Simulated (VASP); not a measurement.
# Cu (Fm-3m) in VASP: single point with LDA

Aim: the single point of Cu with LDA.

All numbers are computed with VASP 6.6.1; they aren't measurements. Logs are shortened: lines on timing, memory, paths and dates and some standing lists are left out, and cuts for length are marked.

## 1. The cell of the first run

It takes space group Fm-3m (No. 225, cubic). The conventional cell has a = 3.518 Å, b = 3.518 Å, c = 3.518 Å, α = 90.00°, β = 90.00°, γ = 90.00°. Within 3.3 Å of Cu (site symmetry m-3m) lie 12 Cu at 2.49 Å.

## 2. Single point, LDA

Contents of INCAR:

```
  PREC = Accurate
  ENCUT = 600
  EDIFF = 1E-6
  ISMEAR = 0
  SIGMA = 0.1
  LREAL = F
  LASPH = T
  NELM = 120
  ALGO = Normal
  ISIF = 2
  LWAVE = F
  LCHARG = F
  GGA = CA
  NBANDS = 12
  GGA_COMPAT = F
```

Contents of KPOINTS:

```
regular mesh
0
Gamma
  20 20 20
```

Contents of POSCAR:

```
Cu
1.0
    0.0000000000      1.7589678683      1.7589678683
    1.7589678683      0.0000000000      1.7589678683
    1.7589678683      1.7589678683      0.0000000000
Cu
1
Direct
    0.0000000000      0.0000000000      0.0000000000
```

Potentials or basis: VASP PAW LDA potentials, release 64 (Cu).

Command:

```bash
$ cat potpaw_LDA.64/Cu/POTCAR > POTCAR
$ mpirun -np 1 vasp_std > vasp.out
```

OUTCAR:

```text
PREC = Accurate
   ENCUT = 600
   EDIFF = 1E-6
   ISMEAR = 0
   LREAL = F
   LASPH = T
   NELM = 120
   ISIF = 2
   GGA = CA

 ion  position               nearest neighbor table
   1  0.000  0.000  0.000-

  LATTYP: Found a face centered cubic cell.
 ALAT       =     3.5179357366

  Lattice vectors:

 A1 = (   0.0000000000,   1.7589678683,   1.7589678683)
 A2 = (   1.7589678683,   0.0000000000,   1.7589678683)
 A3 = (   1.7589678683,   1.7589678683,   0.0000000000)

Analysis of symmetry for initial positions (statically):
=====================================================================
 Subroutine PRICEL returns:
 Original cell was already a primitive cell.

 Routine SETGRP: Setting up the symmetry group for a
 face centered cubic supercell.

 Subroutine GETGRP returns: Found 48 space group operations
 (whereof 48 operations were pure point group operations)
 out of a pool of 48 trial point group operations.

The static configuration has the point symmetry O_h .

Analysis of symmetry for dynamics (positions and initial velocities):
=====================================================================
 Subroutine PRICEL returns:
 Original cell was already a primitive cell.

 Routine SETGRP: Setting up the symmetry group for a
 face centered cubic supercell.

 Subroutine GETGRP returns: Found 48 space group operations
 (whereof 48 operations were pure point group operations)
 out of a pool of 48 trial point group operations.

The dynamic configuration has the point symmetry O_h .

 Subroutine INISYM returns: Found 48 space group operations
 (whereof 48 operations are pure point group operations),
 and found     1 'primitive' translations

----------------------------------------------------------------------------------------

                                     Primitive cell

  volume of cell :      10.8844

  direct lattice vectors                    reciprocal lattice vectors
     0.000000000  1.758967868  1.758967868    -0.284257609  0.284257609  0.284257609
     1.758967868  0.000000000  1.758967868     0.284257609 -0.284257609  0.284257609
     1.758967868  1.758967868  0.000000000     0.284257609  0.284257609 -0.284257609

  length of vectors
     2.487556215  2.487556215  2.487556215     0.492348621  0.492348621  0.492348621

  position of ions in fractional coordinates (direct lattice)
     0.000000000  0.000000000  0.000000000

  ion indices of the primitive-cell ions
   primitive index   ion index
                 1           1

----------------------------------------------------------------------------------------

 KPOINTS: regular mesh

Automatic generation of k-mesh.
 Grid dimensions read from file:
 generate k-points for:   20   20   20

 Generating k-lattice:

  Cartesian coordinates                     Fractional coordinates (reciprocal lattice)
    -0.014212880  0.014212880  0.014212880     0.050000000  0.000000000  0.000000000
     0.014212880 -0.014212880  0.014212880     0.000000000  0.050000000  0.000000000
     0.014212880  0.014212880 -0.014212880     0.000000000  0.000000000  0.050000000

  Length of vectors
     0.024617431  0.024617431  0.024617431

  Shift w.r.t. Gamma in fractional coordinates (k-lattice)
     0.000000000  0.000000000  0.000000000

 Subroutine IBZKPT returns following result:
 ===========================================

 Found    256 irreducible k-points:

 Following reciprocal coordinates:
            Coordinates               Weight
  0.000000  0.000000  0.000000      1.000000
  0.050000  0.000000  0.000000      8.000000
  0.100000  0.000000  0.000000      8.000000
  0.150000  0.000000  0.000000      8.000000
  0.200000  0.000000  0.000000      8.000000
  0.250000  0.000000  0.000000      8.000000
[... 16 lines left out ...]
 -0.400000  0.050000  0.000000     24.000000
 -0.350000  0.050000  0.000000     24.000000
 [... further k-points ...]
   k-points           NKPTS =    256   k-points in BZ     NKDIM =    256   number of bands    NBANDS=     12
   number of dos      NEDOS =    301   number of ions     NIONS =      1
   total plane-waves  NPLWV =   8000
   dimension x,y,z NGX =    20 NGY =   20 NGZ =   20
   dimension x,y,z NGXF=    40 NGYF=   40 NGZF=   40
   ions per type =               1
   NGX,Y,Z   is equivalent  to a cutoff of  13.37, 13.37, 13.37 a.u.
   NGXF,Y,Z  is equivalent  to a cutoff of  26.73, 26.73, 26.73 a.u.
 SYSTEM =  unknown system
   PREC   = accura    normal or accurate (medium, high low for compatibility)
   ISTART =      0    job   : 0-new  1-cont  2-samecut
   ICHARG =      2    charge: 1-file 2-atom 10-const
   ISPIN  =      1    spin polarized calculation?
   LNONCOLLINEAR =      F non collinear calculations
   LSORBIT =      F    spin-orbit coupling
   LASPH  =      T    aspherical Exc in radial PAW
   ENCUT  =  600.0 eV  44.10 Ry    6.64 a.u.   4.97  4.97  4.97*2*pi/ulx,y,z
   NELM   =    120;   NELMIN=  2; NELMDL= -5     # of ELM steps
   EDIFF  = 0.1E-05   stopping-criterion for ELM
   LREAL  =      F    real-space projection
   EDIFFG = 0.1E-04   stopping-criterion for IOM
   NSW    =      0    number of steps for IOM
   IBRION =     -1    ionic relax: 0-MD 1-quasi-New 2-CG
   NFREE  =      0    steps in history (QN), initial steepest desc. (CG)
   ISIF   =      2    stress and relaxation
   ISYM   =      2    0-nonsym 1-usesym 2-fastsym
   POTIM  = 0.5000    time-step for ionic-motion
   TEBEG  =    0.0;   TEEND  =   0.0 temperature during run
   PSTRESS=    0.0 pullay stress
   NELECT =      11.0000    total number of electrons
   NUPDOWN=      -1.0000    fix difference up-down
   EMIN   =  10.00;   EMAX   =-10.00  energy-range for DOS
   EFERMI =   0.00;   METHOD = LEGACY
   ISMEAR =     0;   SIGMA  =   0.10  broadening in eV -4-tet -1-fermi 0-gaus
   EFERMI_NEDOS =   21; number of points for ismear=-14 and -15
   IALGO  =     38    algorithm
   IMIX   =      4    mixing-type and parameters
     AMIX     =   0.40;   BMIX     =  1.00
     AMIX_MAG =   1.60;   BMIX_MAG =  1.00
  volume/ion in A,a.u.               =      10.88        73.45
  Fermi-wavevector in a.u.,A,eV,Ry     =   1.642875  3.104583 36.722639  2.699038
  Thomas-Fermi vector in A             =   2.733104
   LORBIT       =      0    0 simple, 1 ext, 2 COOP (PROOUT), +10 PAW based schemes
   GGA     = CA    functional components
   LHFCALC =     F    Hartree Fock is set to
   AEXX    =    0.0000 exact exchange contribution
   IVDW    =     0    specifies the selected vdW correction
   LEPSILON=     F    determine dielectric tensor
   LRPA    =     F    only Hartree local field effects (RPA)
 non-spin polarized calculation
 Gauss-broadening in eV      SIGMA  =   0.10
  energy-cutoff  :      600.00
  volume of cell :       10.88
 maximum number of plane-waves:       380
   NGX =  9   NGY =  9   NGZ =  9

 number of electron      10.9999998 magnetization

 Free energy of the ion-electron system (eV)
  ---------------------------------------------------
  ext. energy  EPLUGINS =         0.00000000
  ---------------------------------------------------
  free energy    TOTEN  =        -4.70904734 eV

  energy without entropy =       -4.70779779  energy(sigma->0) =       -4.70842257

 E-fermi :   8.3825     XC(G=0): -13.5866

 val. band max:        8.3262959860   @ k =   0.4500   0.3000   0.0000
 cond. band min:       8.3932711607   @ k =   0.5000   0.2500   0.1000
 fundamental gap:      0.0669751747
 Fermi energy:         8.3824894390

 k-point     1 :       0.0000    0.0000    0.0000
  band No.  band energies     occupation
      1      -1.5799      2.00000
      2       5.0722      2.00000
      3       5.0722      2.00000
      4       5.0722      2.00000
      5       6.0229      2.00000
      6       6.0229      2.00000
      7      31.7310      0.00000
      8      34.8549      0.00000
      9      34.8549      0.00000
     10      34.8549      0.00000
     11      37.4738      0.00000
     12      37.4738      0.00000

 k-point     2 :       0.0500    0.0000    0.0000
  band No.  band energies     occupation
      1      -1.4832      2.00000
      2       5.0498      2.00000
      3       5.0921      2.00000
      4       5.0921      2.00000
      5       6.0148      2.00000
      6       6.0148      2.00000
      7      31.2995      0.00000
      8      33.5296      0.00000
      9      34.5506      0.00000
     10      34.5506      0.00000
     11      37.9070      0.00000
     12      37.9070      0.00000

 k-point     3 :       0.1000    0.0000    0.0000
  band No.  band energies     occupation
      1      -1.1958      2.00000
      2       4.9877      2.00000
      3       5.1453      2.00000
      4       5.1453      2.00000
      5       5.9963      2.00000
      6       5.9963      2.00000
      7      29.3953      0.00000
      8      32.6808      0.00000
      9      33.9547      0.00000
     10      33.9547      0.00000
     11      38.8481      0.00000
     12      38.8481      0.00000
[... 286 lines left out ...]
 k-point    23 :      -0.4000    0.0500    0.0000
  band No.  band energies     occupation
      1       2.7070      2.00000
      2       5.0485      2.00000
      3       5.1016      2.00000
      4       5.8663      2.00000
      5       6.5247      2.00000
      6       7.0155      2.00000
      7      14.2609      0.00000
      8      29.1570      0.00000
      9      31.1227      0.00000
     10      32.0216      0.00000
     11      35.0008      0.00000
     12      36.4419      0.00000

 k-point    24 :      -0.3500    0.0500    0.0000
  band No.  band energies     occupation
      1       2.3702      2.00000
      2       5.1058      2.00000
      3       5.1516      2.00000
      4       5.2914      2.00000
      5       6.3768      2.00000
      6       6.6933      2.00000
      7      16.1737      0.00000
      8      29.1248      0.00000
      9      31.5143      0.00000
     10      32.7977      0.00000
     11      35.0703      0.00000
     12      36.9183      0.00000

 [... further k-points ...]

------------------------ aborting loop because EDIFF is reached ----------------------------------------

  FORCE on cell =-STRESS in cart. coord.  units (eV):
  Direction    XX          YY          ZZ          XY          YZ          ZX
  --------------------------------------------------------------------------------------
  -------------------------------------------------------------------------------------
  Total        0.0668360      0.0668360      0.0668360     -0.0000000     -0.0000000      0.0000000
  in kB        9.8382327      9.8382327      9.8382327     -0.0000000     -0.0000000      0.0000000
  external PRESSURE =       9.8382327 kB  Pullay stress =       0.0000000 kB

 VOLUME and BASIS-vectors are now :
 -----------------------------------------------------------------------------
  energy-cutoff  :      600.00
  volume of cell :       10.88
      direct lattice vectors                 reciprocal lattice vectors
     0.000000000  1.758967868  1.758967868    -0.284257609  0.284257609  0.284257609
     1.758967868  0.000000000  1.758967868     0.284257609 -0.284257609  0.284257609
     1.758967868  1.758967868  0.000000000     0.284257609  0.284257609 -0.284257609

 POSITION                                       TOTAL-FORCE (eV/Angst)
 -----------------------------------------------------------------------------------
      0.00000      0.00000      0.00000         0.000000      0.000000      0.000000
 -----------------------------------------------------------------------------------
    total drift:                                0.000000      0.000000      0.000000

  FREE ENERGIE OF THE ION-ELECTRON SYSTEM (eV)
  ---------------------------------------------------
  free  energy   TOTEN  =        -4.7090473434 eV

  energy  without entropy=       -4.7077977872  energy(sigma->0) =       -4.70842257
```

It took 30 s on 1 thread of Intel Xeon 8481C, shared host; peak memory 0.15 GiB.

Results:

```yaml
Free_energy: -4.7090 eV
Pressure: 1.0 GPa
Band_gap_on_the_k_mesh: zero (an odd number of electrons rules out a gap without spin polarisation)
```

The gap in the log of VASP goes by the Fermi energy; the results here count the filled bands.